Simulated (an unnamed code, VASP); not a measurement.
# Sc2AlP3: VASP beside the unnamed code

File INCAR:

```
SYSTEM = Sc2AlP3
ALGO = Normal
EDIFF = 1E-7
EDIFFG = -0.04
ENCUT = 600
GGA = PE
IBRION = 2
ISIF = 3
ISMEAR = 0
LASPH = .True.
LCHARG = .False.
LREAL = .False.
LWAVE = .False.
NELM = 60
NSW = 90
PREC = Accurate
SIGMA = 0.1
```

The input KPOINTS:

```
k-points
0
Gamma
  4 4 4
  0 0 0
```

Contents of POSCAR:

```
Sc2AlP3
1.0
    4.1911104600      0.0000000000      0.0000000000
    0.0000000000      4.1911104600      0.0000000000
    0.0000000000      0.0000000000      6.1123114500
Sc Al P
2 1 3
Direct
    0.0000000000      0.5000000000      0.7302540000
    0.5000000000      0.0000000000      0.2697460000
    0.0000000000      0.0000000000      0.0000000000
    0.5000000000      0.5000000000      0.8142279200
    0.5000000000      0.5000000000      0.1857720800
    0.5000000000      0.5000000000      0.5000000000
```

Input for the unnamed code:

```yaml
crystal:
  lattice:
    - [4.19111046, 0.0, 0.0]
    - [0.0, 4.19111046, 0.0]
    - [0.0, 0.0, 6.11231145]
  atoms:
    - { symbol: Sc, position: [0.0, 0.5, 0.730254] }
    - { symbol: Sc, position: [0.5, 0.0, 0.269746] }
    - { symbol: Al, position: [0.0, 0.0, 0.0] }
    - { symbol: P, position: [0.5, 0.5, 0.81422792] }
    - { symbol: P, position: [0.5, 0.5, 0.18577208] }
    - { symbol: P, position: [0.5, 0.5, 0.5] }
basis:
  ecutwfc: 420
kpoints:
  mp_grid: { grid: [4, 4, 4] }
hamiltonian:
  xc: pbe
scf:
  occupations: { method: gaussian, width: 0.1 }
  lower_state_search: "off"
output:
  forces: true
  stress: true
  eigenvalues: true
relax:
  adjacent_minimum: "off"
  f_tol: 0.04
  max_steps: 70
  cell: { stress_tol: 0.4 }
```

Alike in both runs: task relaxation of cell and atoms; functional PBE; k mesh 4 × 4 × 4; occupations gaussian, width 0.1 eV; no spin polarisation.

```csv
,VASP,unnamed code
version,VASP 6.6.1,unnamed code
potentials or method,"VASP PAW PBE potentials, release 64 (Sc_sv, Al, P), cutoff 600 eV","scalar-relativistic, plane waves, PAW"
valence electrons in the cell,40,40
```

```tsv
	VASP	unnamed code	unnamed code less VASP
gap on the k mesh at the Fermi level, each at its own relaxed structure (eV)	none	none	-
relaxed volume (Å³/atom)	21.87	21.85	-0.023
relaxed length of the cell vector where the two differ most in proportion (Å)	3.855	3.851	-0.0034
```

A gap of «none» marks a metal or a gap that the smearing closes.

The k mesh is coarse, so the values compare programs but aren't converged. Noted on VASP's run: the volume moved by over 15 %.

Time and hardware:

- unnamed code: 98 s of wall time on 1 thread of an Intel Xeon at 2.7 GHz, started by `dft run input.yaml --threads 1 --pin off --max-ram 2560MiB --backend cpu --events-out ev --progress --plain --runs-dir out`.

Each time is that of a single run on a host shared with other jobs, which can slow it. The unnamed code's time covers its whole relaxation, of 17 steps. The unnamed code was a development build.
